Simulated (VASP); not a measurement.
# ZnO: single point with PBE

The system is ZnO, a slab with vacuum.

```
CELL_PARAMETERS angstrom
3.28300 0.00000 0.00000
-1.64150 2.84316 0.00000
0.00000 0.00000 28.00000
ATOMIC_POSITIONS crystal
Zn 0.33333 0.66667 0.50511
O 0.66667 0.33333 0.49489
```

| Quantity | Value |
| --- | --- |
| Program | VASP 6.6.1 |
| Task | single point |
| Functional | PBE |
| Potentials or basis | VASP PAW PBE potentials, release 64 (Zn, O) |
| Cutoff | 520 eV |
| k mesh | 9 × 9 × 1 |
| Occupations | gaussian, width 0.02 eV |
| Spin | no spin polarisation |
| Dipole correction | yes |
| Further INCAR settings | ALGO = Normal; EDIFF = 1e-06; NBANDS = 16; NELMDL = -8 |

```
Largest force          : 0.865 eV/Å
Band gap on the k mesh : 1.55 eV
```

Forces on the atoms (eV/Å):
```
Zn   0.000  0.000 -0.865
O    0.000  0.000  0.865
```

Levels at points of the mesh, in eV from the valence-band top:
| k point | band 6 | band 7 | band 8 | band 9 | band 10 | band 11 | band 12 | band 13 |
| --- | --- | --- | --- | --- | --- | --- | --- | --- |
| (0.00, 0.00, 0.00) | -4.73 | -2.45 | 0.00 | 0.00 | 1.55 | 4.21 | 4.70 | 5.39 |

Run time: 78 s on 1 thread of Intel Xeon 8481C, with other jobs on the host, peak memory 0.35 GiB.
